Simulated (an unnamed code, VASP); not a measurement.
**LaH: VASP beside the unnamed code**

INCAR

```
SYSTEM = LaH
ALGO = Normal ; EDIFF = 1E-6
ENCUT = 520 ; GGA = PE
ISIF = 2 ; ISMEAR = 0
LASPH = .TRUE. ; LCHARG = .FALSE.
LREAL = .FALSE. ; LWAVE = .FALSE.
NBANDS = 34 ; NELM = 80
PREC = Accurate ; SIGMA = 0.2
```

KPOINTS

```
k-points
0
G
  6 4 4
  0 0 0
```

POSCAR

```
LaH
1.0
   -4.0450604703      0.0000000000      0.0000000000
    0.0000000000      0.0000000000     -6.2447274396
    0.0000000001     -7.0062502542      0.0000000000
La H
4 4
Direct
    0.5000000000      0.2662355040      0.8333333333
    0.0000000000      0.2662355040      0.3333333333
    0.0000000000      0.7337644960      0.6666666667
    0.5000000000      0.7337644960      0.1666666667
    0.5000000000      0.6604447693      0.8333333333
    0.0000000000      0.6604447693      0.3333333333
    0.0000000000      0.3395552307      0.6666666667
    0.5000000000      0.3395552307      0.1666666667
```

Input for the unnamed code:

```yaml
crystal:
  lattice:
    - [-4.0450604703, 0.0, 0.0]
    - [0.0, 0.0, -6.2447274396]
    - [1.0e-10, -7.0062502542, 0.0]
  atoms:
    - { symbol: La, position: [0.5, 0.266235504, 0.8333333333] }
    - { symbol: La, position: [0.0, 0.266235504, 0.3333333333] }
    - { symbol: La, position: [0.0, 0.733764496, 0.6666666667] }
    - { symbol: La, position: [0.5, 0.733764496, 0.1666666667] }
    - { symbol: H, position: [0.5, 0.6604447693, 0.8333333333] }
    - { symbol: H, position: [0.0, 0.6604447693, 0.3333333333] }
    - { symbol: H, position: [0.0, 0.3395552307, 0.6666666667] }
    - { symbol: H, position: [0.5, 0.3395552307, 0.1666666667] }
basis:
  ecutwfc: 420
kpoints:
  mp_grid: { grid: [6, 4, 4] }
hamiltonian:
  xc: pbe
scf:
  occupations: { method: gaussian, width: 0.2 }
  lower_state_search: "off"
output:
  forces: true
  stress: true
  eigenvalues: true
```

Alike in both runs: task single point; functional PBE; k mesh 6 × 4 × 4; occupations gaussian, width 0.2 eV; no spin polarisation.

|  | VASP | unnamed code |
| --- | --- | --- |
| version | VASP 6.6.1 | unnamed code |
| potentials or method | VASP PAW PBE potentials, release 64 (La, H), cutoff 520 eV | scalar-relativistic, plane waves, PAW |
| valence electrons in the cell | 48 | 48 |

The unnamed code gave:

```
gap on the k mesh at the Fermi level (eV) : none
pressure (GPa)                            : 0.0
```

Which values does VASP return?

gap on the k mesh at the Fermi level (eV): none; pressure (GPa): -0.1.

A gap of «none» marks a metal or a gap that the smearing closes.

Spin-orbit coupling is off throughout.

Run times:

- unnamed code: 17 s of wall time on 1 thread of an Arm Neoverse V1, started by `dft run input.yaml --threads 1 --pin off --max-ram 2560MiB --backend cpu --events-out ev --progress --plain --runs-dir out`.

Each run was timed once on a host shared with other jobs, which can slow it. A run may also have computed things that aren't shown. The unnamed code was a development build.
